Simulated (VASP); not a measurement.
Wanted: the native input for a VASP 6.6.1 run.

```
Task                   : relaxation of cell and atoms
Functional             : PBE
Potentials or basis    : VASP PAW PBE potentials, release 64 (Na_pv, B)
Cutoff                 : 500 eV
k mesh                 : 5 × 5 × 5
Occupations            : gaussian, width 0.2 eV
Spin                   : no spin polarisation
Dipole correction      : no
Further INCAR settings : ALGO = Normal; EDIFF = 1e-07; IBRION = 2; EDIFFG = -0.08; NSW = 36; ISIF = 3
```

The structure of NaB4 lies in POSCAR:

```
NaB4
1.0
   -2.3393816800      2.3393816800      2.7269665000
    2.3393816800     -2.3393816800      2.7269665000
    2.3393816800      2.3393816800     -2.7269665000
Na B
1 4
Direct
    0.5000000000      0.5000000000      0.0000000000
    0.3802889600      0.8802889600      0.5000000000
    0.8802889600      0.3802889600      0.5000000000
    0.6197110400      0.1197110400      0.5000000000
    0.1197110400      0.6197110400      0.5000000000
```

The cell was generated, and may not be a known phase.

These files were run (other wordings do the same):

INCAR

```
SYSTEM = NaB4
PREC = Accurate ; ENCUT = 500
EDIFF = 1E-7 ; ISMEAR = 0
SIGMA = 0.2 ; LREAL = .False.
LASPH = .True. ; NELM = 120
ALGO = Normal ; ISIF = 3
LWAVE = .False. ; LCHARG = .False.
GGA = PE ; IBRION = 2
NSW = 36 ; EDIFFG = -0.08
GGA_COMPAT = .False. ; NELMIN = 4
```

KPOINTS

```
Automatic mesh
0
Gamma
  5 5 5
  0 0 0
```

Potentials or basis: VASP PAW PBE potentials, release 64 (Na_pv, B).

The run is started by

```bash
$ cat potpaw_PBE.64/Na_pv/POTCAR potpaw_PBE.64/B/POTCAR > POTCAR
$ mpirun -np 1 vasp_std > vasp.out
```

It gave:

| Property | Result |
| --- | --- |
| Relaxed volume | 18.36 Å³/atom |
| Relaxed cell | a = 4.939 Å, b = 4.939 Å, c = 4.939 Å, α = 113.04°, β = 113.04°, γ = 102.55° |
| Space group after relaxing (to 0.1 Å) | I4/mmm (No. 139) |
| Pressure after relaxing | 0.2 GPa |
| Largest force after relaxing | 0.069 eV/Å |
| Band gap on the k mesh | zero (an odd number of electrons rules out a gap without spin polarisation) |

Caveat: the volume moved by over 15 % at a fixed basis, so the end points are rough; an odd number of electrons without spin polarisation forces a metal; a magnetic or distorted state may lie lower; the relaxation stopped at a loose force limit of 0.08 eV/Å, so its end isn't a converged minimum.

Run time: 5.9 min on 1 thread of Intel Xeon 8259CL, with other jobs on the host, peak memory 0.18 GiB.
